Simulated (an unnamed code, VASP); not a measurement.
## One calculation of Bi2Te3, two programs

The input INCAR:

```
SYSTEM = Bi2Te3
  PREC = Accurate
  ENCUT = 520
  EDIFF = 1E-6
  ISMEAR = -1
  SIGMA = 0.02
  LREAL = .False.
  LASPH = .True.
  NELM = 100
  ALGO = Normal
  ISIF = 2
  LWAVE = .False.
  LCHARG = .False.
  GGA = PE
  NBANDS = 32
```

KPOINTS

```
Automatic mesh
0
Gamma
  8 8 8
  0 0 0
```

File POSCAR:

```
Bi2Te3
1.0
    2.1957255919      1.2677027616     10.4535441813
   -2.1957255919      1.2677027616     10.4535441813
    0.0000000000     -2.5354055231     10.4535441813
Bi Te
2 3
Direct
    0.3983611987      0.3983611987      0.3983611987
    0.6016388013      0.6016388013      0.6016388013
    0.2135932505      0.2135932505      0.2135932505
    0.7864067495      0.7864067495      0.7864067495
    0.0000000000      0.0000000000      0.0000000000
```

Input for the unnamed code:

```yaml
crystal:
  lattice:
    - [2.1957255919, 1.2677027616, 10.4535441813]
    - [-2.1957255919, 1.2677027616, 10.4535441813]
    - [0.0, -2.5354055231, 10.4535441813]
  atoms:
    - { symbol: Bi, position: [0.3983611987, 0.3983611987, 0.3983611987] }
    - { symbol: Bi, position: [0.6016388013, 0.6016388013, 0.6016388013] }
    - { symbol: Te, position: [0.2135932505, 0.2135932505, 0.2135932505] }
    - { symbol: Te, position: [0.7864067495, 0.7864067495, 0.7864067495] }
    - { symbol: Te, position: [0.0, 0.0, 0.0] }
kpoints:
  mp_grid: { grid: [8, 8, 8] }
  band_path:
    path:
      - [0.0, 0.0, 0.0]
      - [0.5, 0.5, 0.5]
      - [0.8235290355, 0.1764709645, 0.5]
      - [0.5, -0.1764709645, 0.1764709645]
      - [0.5, 0.0, 0.0]
      - [0.3382354822, -0.3382354822, 0.0]
      - [0.6617645178, 0.0, 0.3382354822]
      - [0.5, 0.0, 0.5]
    npoints: 1
hamiltonian:
  xc: pbe
scf:
  occupations: { method: fermi_dirac, width: 0.02 }
  n_extra_bands: 5
output:
  forces: true
  stress: true
  eigenvalues: true
  write_density: true
  write_potential: true
  elf: true
  volumetric_format: npy
```

Alike in both runs: task single point; functional PBE; k mesh 8 × 8 × 8; occupations fermi-dirac, width 0.02 eV; no spin polarisation.

|  | VASP | unnamed code |
| --- | --- | --- |
| version | VASP 6.6.1 | unnamed code |
| potentials or method | VASP PAW PBE potentials, release 64 (Bi_d, Te) | plane waves, PAW |
| plane-wave cutoff (eV) | 520 | 420 |
| valence electrons in the cell | 48 | 78 |

|  | VASP | unnamed code | unnamed code less VASP |
| --- | --- | --- | --- |
| pressure (GPa) | 1.6 | 1.6 | +0.01 |
| traceless stress, the component that is largest in VASP (GPa) | -0.12 | -0.13 | -0.005 |
| rms of the force components (eV/Å) | 0.069 | 0.064 | -0.0053 |

Atom by atom the forces differ by 0.005 eV/Å (rms over components). VASP's potentials hold 48 valence electrons a cell and the unnamed code's 78, so a difference there can come from the potentials and not from the codes.

Neither program's run includes spin-orbit coupling.

How long it took:

- unnamed code: 10 s of wall time on 4 threads of an Arm Neoverse V2, started by `dft run input.yaml --threads 4 --pin off --max-ram 4608MiB --backend cpu --events-out ev --progress --plain --runs-dir out`.

Each time is that of a single run on a shared host, so it is rough. A time includes anything else that the run computed. The unnamed code was a development build. These times show the scale of the cost.
